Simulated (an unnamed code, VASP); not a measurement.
## One calculation of MgO, two programs

```
CELL_PARAMETERS angstrom
0.00000 2.08032 2.08032
2.08032 0.00000 2.08032
2.08032 2.08032 0.00000
ATOMIC_POSITIONS crystal
Mg 0.00000 0.00000 0.00000
O 0.50000 0.50000 0.50000
```

Alike in both runs: functional LDA; k mesh 10 × 10 × 10; occupations gaussian, width 0.02 eV; no spin polarisation.

The unnamed code relaxed the structure, and its values are those at the end. VASP's run is a single point on that final structure, the one shown.

|  | VASP | unnamed code |
| --- | --- | --- |
| version | VASP 6.6.1 | unnamed code |
| potentials or method | VASP PAW LDA potentials, release 64 (Mg, O), cutoff 600 eV | scalar-relativistic, plane waves, PAW |
| valence electrons in the cell | 8 | 16 |

VASP gave:

```
gap on the k mesh at the Fermi level (eV) : 5.03
least direct gap on the mesh (eV)         : 5.03
pressure (GPa)                            : -2.1
```

Problem. Which values does the unnamed code return?

Solution. gap on the k mesh at the Fermi level (eV): 5.03; least direct gap on the mesh (eV): 5.03; pressure (GPa): 0.0.

LDA's correlation is that of Perdew and Zunger in VASP and of Perdew and Wang (1992) in the unnamed code. VASP's potentials hold 8 valence electrons a cell and the unnamed code's 16, so a difference there can come from the potentials and not from the codes.

How long it took:

- unnamed code: 2.6 s of wall time on 4 threads of an Intel Xeon Platinum 8488C (Sapphire Rapids), started by `dft run input.yaml --threads 4 --pin off --max-ram 11264MiB --backend cpu --events-out ev --progress --plain --runs-dir out`.

Each time is that of a single run on a host shared with other jobs, which can slow it. The unnamed code's time covers its whole relaxation, of 7 steps. The unnamed code was a development build. These times show the scale of the cost.
